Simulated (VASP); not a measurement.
# Fe (P4/nmm) in VASP: single point with PBE

Aim: the single point of Fe with PBE.

Everything below comes from runs of VASP 6.6.1. Logs are shortened: lines on timing, memory, paths and dates and some standing lists are left out, and cuts for length are marked.

**1. The cell of the first run**

The structure is tetragonal, space group P4/nmm (No. 129). Conventional cell: a = 2.866 Å, b = 2.866 Å, c = 2.866 Å, α = 90.00°, β = 90.00°, γ = 90.00°. Fe (site symmetry 4mm) has 14 Fe at 2.45 to 2.87 Å within 3.2 Å.

**2. Single point, PBE, non-collinear spin, typed start**

File INCAR:

```
SYSTEM = Fe
PREC     = Accurate       ! precision mode
ENCUT    = 600            ! plane-wave cutoff, eV
EDIFF    = 1E-6           ! SCF threshold, eV
ISMEAR   = -1             ! smearing method
SIGMA    = 0.27211386245988 ! smearing width, eV
LREAL    = .FALSE.        ! projectors in reciprocal space
LASPH    = .TRUE.         ! aspherical terms in the spheres
NELM     = 200            ! most SCF steps
ALGO     = Normal         ! electronic algorithm
ISIF     = 2              ! what is computed and relaxed
LWAVE    = .FALSE.        ! write WAVECAR
LCHARG   = .FALSE.        ! write CHGCAR
LNONCOLLINEAR= .TRUE.         ! non-collinear magnetism
MAGMOM   = 0 0 2 0.347 0 1.97 ! initial moments
LORBIT   = 11             ! projections on sites
LMAXMIX  = 4              ! l up to which the mixer works
GGA      = PE             ! functional
NBANDS   = 28             ! bands
GGA_COMPAT= .FALSE.
```

File KPOINTS:

```
Automatic mesh
0
G
  2 2 2
  0 0 0
```

File POSCAR:

```
Fe
1.0
    2.8660000000      0.0000000000      0.0000000000
    0.0000000000      2.8660000000      0.0000000000
    0.0000000000      0.0000000000      2.8660000000
Fe
2
Direct
    0.0000000000      0.0000000000      0.0000000000
    0.5200000000      0.5000000000      0.5000000000
```

Potentials or basis: VASP PAW PBE potentials, release 64 (Fe).

On the command line:

```sh
$ cat potpaw_PBE.64/Fe/POTCAR > POTCAR
$ mpirun -np 1 vasp_ncl > vasp.out
```

OUTCAR:

```text
SYSTEM = Fe
   PREC = Accurate
   ENCUT = 600
   EDIFF = 1E-6
   ISMEAR = -1
   LREAL = .FALSE.
   LASPH = .TRUE.
   NELM = 200
   ISIF = 2
   LNONCOLLINEAR = .TRUE.
   LORBIT = 11
   GGA = PE

 ion  position               nearest neighbor table
   1  0.000  0.000  0.000-   2 2.45   2 2.45   2 2.45   2 2.45   2 2.52   2 2.52   2 2.52   2 2.52

   2  0.520  0.500  0.500-   1 2.45   1 2.45   1 2.45   1 2.45   1 2.52   1 2.52   1 2.52   1 2.52

  LATTYP: Found a simple cubic cell.
 ALAT       =     2.8660000000

  Lattice vectors:

 A1 = (   2.8660000000,   0.0000000000,   0.0000000000)
 A2 = (   0.0000000000,   2.8660000000,   0.0000000000)
 A3 = (   0.0000000000,   0.0000000000,   2.8660000000)

Analysis of symmetry for initial positions (statically):
=====================================================================
 Subroutine PRICEL returns:
 Original cell was already a primitive cell.

 Routine SETGRP: Setting up the symmetry group for a
 simple cubic supercell.

 Subroutine GETGRP returns: Found 16 space group operations
 (whereof  8 operations were pure point group operations)
 out of a pool of 48 trial point group operations.

The static configuration has the point symmetry C_4v.
 The point group associated with its full space group is D_4h.

Analysis of symmetry for dynamics (positions and initial velocities):
=====================================================================
 Subroutine PRICEL returns:
 Original cell was already a primitive cell.

 Routine SETGRP: Setting up the symmetry group for a
 simple cubic supercell.

 Subroutine GETGRP returns: Found 16 space group operations
 (whereof  8 operations were pure point group operations)
 out of a pool of 48 trial point group operations.

The dynamic configuration has the point symmetry C_4v.
 The point group associated with its full space group is D_4h.

Analysis of structural, dynamic, and magnetic symmetry:
=====================================================================
 Subroutine PRICEL returns:
 Original cell was already a primitive cell.

 Routine SETGRP: Setting up the symmetry group for a
 simple cubic supercell.

 Subroutine GETGRP returns: Found  1 space group operations
 (whereof  1 operations were pure point group operations)
 out of a pool of 48 trial point group operations.

The overall configuration has the point symmetry C_1 .

 Subroutine INISYM returns: Found  1 space group operations
 (whereof  1 operations are pure point group operations),
 and found     1 'primitive' translations

----------------------------------------------------------------------------------------

                                     Primitive cell

  volume of cell :      23.5412

  direct lattice vectors                    reciprocal lattice vectors
     2.866000000  0.000000000  0.000000000     0.348918353  0.000000000  0.000000000
     0.000000000  2.866000000  0.000000000     0.000000000  0.348918353  0.000000000
     0.000000000  0.000000000  2.866000000     0.000000000  0.000000000  0.348918353

  length of vectors
     2.866000000  2.866000000  2.866000000     0.348918353  0.348918353  0.348918353

  position of ions in fractional coordinates (direct lattice)
     0.000000000  0.000000000  0.000000000
     0.520000000  0.500000000  0.500000000

  ion indices of the primitive-cell ions
   primitive index   ion index
                 1           1
                 2           2

----------------------------------------------------------------------------------------

 KPOINTS: Automatic mesh

Automatic generation of k-mesh.
 Grid dimensions read from file:
 generate k-points for:    2    2    2

 Generating k-lattice:

  Cartesian coordinates                     Fractional coordinates (reciprocal lattice)
     0.174459177  0.000000000  0.000000000     0.500000000  0.000000000  0.000000000
     0.000000000  0.174459177  0.000000000     0.000000000  0.500000000  0.000000000
     0.000000000  0.000000000  0.174459177     0.000000000  0.000000000  0.500000000

  Length of vectors
     0.174459177  0.174459177  0.174459177

  Shift w.r.t. Gamma in fractional coordinates (k-lattice)
     0.000000000  0.000000000  0.000000000

 Subroutine IBZKPT returns following result:
 ===========================================

 Found      8 irreducible k-points:

 Following reciprocal coordinates:
            Coordinates               Weight
  0.000000  0.000000  0.000000      1.000000
  0.500000  0.000000  0.000000      1.000000
  0.000000  0.500000  0.000000      1.000000
  0.000000  0.000000  0.500000      1.000000
  0.500000  0.500000  0.000000      1.000000
  0.000000  0.500000  0.500000      1.000000
  0.500000  0.000000  0.500000      1.000000
  0.500000  0.500000  0.500000      1.000000
   k-points           NKPTS =      8   k-points in BZ     NKDIM =      8   number of bands    NBANDS=     28
   number of dos      NEDOS =    301   number of ions     NIONS =      2
   total plane-waves  NPLWV =  13824
   dimension x,y,z NGX =    24 NGY =   24 NGZ =   24
   dimension x,y,z NGXF=    48 NGYF=   48 NGZF=   48
   ions per type =               2
   NGX,Y,Z   is equivalent  to a cutoff of  13.92, 13.92, 13.92 a.u.
   NGXF,Y,Z  is equivalent  to a cutoff of  27.84, 27.84, 27.84 a.u.
 SYSTEM =  Fe
   PREC   = accura    normal or accurate (medium, high low for compatibility)
   ISTART =      0    job   : 0-new  1-cont  2-samecut
   ICHARG =      2    charge: 1-file 2-atom 10-const
   ISPIN  =      1    spin polarized calculation?
   LNONCOLLINEAR =      T non collinear calculations
   LSORBIT =      F    spin-orbit coupling
   LASPH  =      T    aspherical Exc in radial PAW
   ENCUT  =  600.0 eV  44.10 Ry    6.64 a.u.   5.72  5.72  5.72*2*pi/ulx,y,z
   NELM   =    200;   NELMIN=  2; NELMDL= -5     # of ELM steps
   EDIFF  = 0.1E-05   stopping-criterion for ELM
   LREAL  =      F    real-space projection
   EDIFFG = 0.1E-04   stopping-criterion for IOM
   NSW    =      0    number of steps for IOM
   IBRION =     -1    ionic relax: 0-MD 1-quasi-New 2-CG
   NFREE  =      0    steps in history (QN), initial steepest desc. (CG)
   ISIF   =      2    stress and relaxation
   ISYM   =      2    0-nonsym 1-usesym 2-fastsym
   POTIM  = 0.5000    time-step for ionic-motion
   TEBEG  =    0.0;   TEEND  =   0.0 temperature during run
   PSTRESS=    0.0 pullay stress
   NELECT =      16.0000    total number of electrons
   NUPDOWN=      -1.0000    fix difference up-down
   EMIN   =  10.00;   EMAX   =-10.00  energy-range for DOS
   EFERMI =   0.00;   METHOD = LEGACY
   ISMEAR =    -1;   SIGMA  =   0.27  broadening in eV -4-tet -1-fermi 0-gaus
   EFERMI_NEDOS =   21; number of points for ismear=-14 and -15
   IALGO  =     38    algorithm
   IMIX   =      4    mixing-type and parameters
     AMIX     =   0.40;   BMIX     =  1.00
     AMIX_MAG =   1.60;   BMIX_MAG =  1.00
  volume/ion in A,a.u.               =      11.77        79.43
  Fermi-wavevector in a.u.,A,eV,Ry     =   1.439368  2.720012 28.188298  2.071781
  Thomas-Fermi vector in A             =   2.558232
   LORBIT       =     11    0 simple, 1 ext, 2 COOP (PROOUT), +10 PAW based schemes
   GGA     = PE    functional components
   LHFCALC =     F    Hartree Fock is set to
   AEXX    =    0.0000 exact exchange contribution
   IVDW    =     0    specifies the selected vdW correction
   LEPSILON=     F    determine dielectric tensor
   LRPA    =     F    only Hartree local field effects (RPA)
  energy-cutoff  :      600.00
  volume of cell :       23.54
 maximum number of plane-waves:      1680
 NGX is ok and might be reduce to    24

 number of electron      15.9999992 magnetization       0.3974466     -0.0009937      4.5562735

 number of electron      15.9999992 magnetization       0.4034398      0.0002242      4.6290231

 Free energy of the ion-electron system (eV)
  ---------------------------------------------------
  ext. energy  EPLUGINS =         0.00000000
  ---------------------------------------------------
  free energy    TOTEN  =       -14.97674748 eV

  energy without entropy =      -13.96686062  energy(sigma->0) =      -14.47180405

 E-fermi :   5.8802     XC(G=0): -12.9000

 val. band max:        5.8415445485   @ k =   0.0000   0.0000   0.0000
 cond. band min:       5.8948846838   @ k =   0.5000   0.0000   0.0000
 fundamental gap:      0.0533401353
 Fermi energy:         5.8801941282

 k-point     1 :       0.0000    0.0000    0.0000
  band No.  band energies     occupation
      1      -2.9818      1.00000
      2      -2.3489      1.00000
      3       0.8864      1.00000
      4       0.8993      1.00000
      5       2.8298      0.99999
      6       2.8396      0.99999
[... 20 lines left out ...]
     27      15.6562      0.00000
     28      15.6935      0.00000
[... 187 lines left out ...]
 k-point     8 :       0.5000    0.5000    0.5000
  band No.  band energies     occupation
      1       2.4293      1.00000
      2       2.4293      1.00000
      3       2.4662      1.00000
      4       2.4664      1.00000
      5       2.4882      1.00000
      6       2.4882      1.00000
[... 20 lines left out ...]
     27      14.7165      0.00000
     28      14.7165      0.00000

------------------------ aborting loop because EDIFF is reached ----------------------------------------

  FORCE on cell =-STRESS in cart. coord.  units (eV):
  Direction    XX          YY          ZZ          XY          YZ          ZX
  --------------------------------------------------------------------------------------
  -------------------------------------------------------------------------------------
  Total        1.2415181      1.3537991      1.3534510      0.0000015      0.0000005      0.0000068
  in kB       84.4957934     92.1374622     92.1137678      0.0000988      0.0000328      0.0004648
  external PRESSURE =      89.5823411 kB  Pullay stress =       0.0000000 kB

 VOLUME and BASIS-vectors are now :
 -----------------------------------------------------------------------------
  energy-cutoff  :      600.00
  volume of cell :       23.54
      direct lattice vectors                 reciprocal lattice vectors
     2.866000000  0.000000000  0.000000000     0.348918353  0.000000000  0.000000000
     0.000000000  2.866000000  0.000000000     0.000000000  0.348918353  0.000000000
     0.000000000  0.000000000  2.866000000     0.000000000  0.000000000  0.348918353

 POSITION                                       TOTAL-FORCE (eV/Angst)
 -----------------------------------------------------------------------------------
      0.00000      0.00000      0.00000         0.127035      0.000003     -0.000005
      1.49032      1.43300      1.43300        -0.127035     -0.000003      0.000005
 -----------------------------------------------------------------------------------
    total drift:                               -0.000031     -0.000006      0.000003

  FREE ENERGIE OF THE ION-ELECTRON SYSTEM (eV)
  ---------------------------------------------------
  free  energy   TOTEN  =       -14.9767474830 eV

  energy  without entropy=      -13.9668606178  energy(sigma->0) =      -14.47180405

 total charge

# of ion       s       p       d       tot
------------------------------------------
    1        0.470   0.504   6.246   7.220
    2        0.469   0.504   6.246   7.219
--------------------------------------------------
tot          0.939   1.009  12.491  14.439

 magnetization (x)

# of ion       s       p       d       tot
------------------------------------------
    1       -0.002   0.008  -0.022  -0.016
    2        0.004   0.012   0.389   0.405
--------------------------------------------------
tot          0.001   0.020   0.367   0.389

 magnetization (y)

# of ion       s       p       d       tot
------------------------------------------
    1        0.000   0.000   0.001   0.001
    2       -0.000  -0.000  -0.001  -0.001
--------------------------------------------------
tot          0.000   0.000   0.000   0.000

 magnetization (z)

# of ion       s       p       d       tot
------------------------------------------
    1        0.008   0.115   2.125   2.249
    2        0.008   0.114   2.089   2.212
--------------------------------------------------
tot          0.016   0.229   4.215   4.460
```

Wall time 14 s (1 thread of Intel Xeon (Emerald Rapids), shared host); peak memory 0.19 GiB.

Results:

```
Free energy                                           : -14.9767 eV
Pressure                                              : 9.0 GPa
Largest force                                         : 0.127 eV/Å
Band gap on the k mesh                                : zero (bands 16 and 17 overlap by 0.45 eV)
Net moment                                            : 4.65 μB per cell
Valence electrons inside the program's atomic spheres : Fe 7.22
```

Forces in eV/Å, atoms in the order of the input:
```
Fe   0.127  0.000  0.000
Fe  -0.127  0.000  0.000
```

Levels at points of the mesh, in eV from the Fermi level:
| k point | band 13 | band 14 | band 15 | band 16 | band 17 | band 18 | band 19 | band 20 |
| --- | --- | --- | --- | --- | --- | --- | --- | --- |
| (0.00, 0.00, 0.00) | -0.62 | -0.62 | -0.07 | -0.07 | -0.04 | 1.37 | 1.41 | 1.94 |
| (0.50, 0.00, 0.00) | -1.10 | -0.68 | -0.29 | -0.25 | -0.25 | -0.23 | -0.23 | 0.01 |
| (0.00, 0.50, 0.00) | -0.95 | -0.95 | -0.28 | -0.28 | -0.17 | -0.17 | -0.14 | -0.14 |
| (0.00, 0.00, 0.50) | -0.95 | -0.95 | -0.28 | -0.28 | -0.17 | -0.17 | -0.14 | -0.14 |
| (0.50, 0.50, 0.00) | -0.10 | -0.10 | 0.20 | 0.20 | 0.46 | 0.46 | 1.26 | 1.26 |
| (0.00, 0.50, 0.50) | -0.12 | -0.12 | 0.18 | 0.18 | 0.49 | 0.49 | 1.22 | 1.22 |
| (0.50, 0.00, 0.50) | -0.10 | -0.10 | 0.20 | 0.20 | 0.46 | 0.46 | 1.26 | 1.26 |
| (0.50, 0.50, 0.50) | -1.07 | -1.07 | -1.07 | -1.07 | 1.68 | 1.68 | 1.68 | 1.68 |

Moments on the atoms (μB; x, y, z):
```
Fe  -0.02  0.00  2.25
Fe   0.41  0.00  2.21
```

Caveat: the k points lie up to 1.10 Å⁻¹ apart, too coarse for converged energies, forces and pressures; so wide a smearing shifts energies and pressures.

The gap in the log of VASP goes by the Fermi energy; the results here count the filled bands.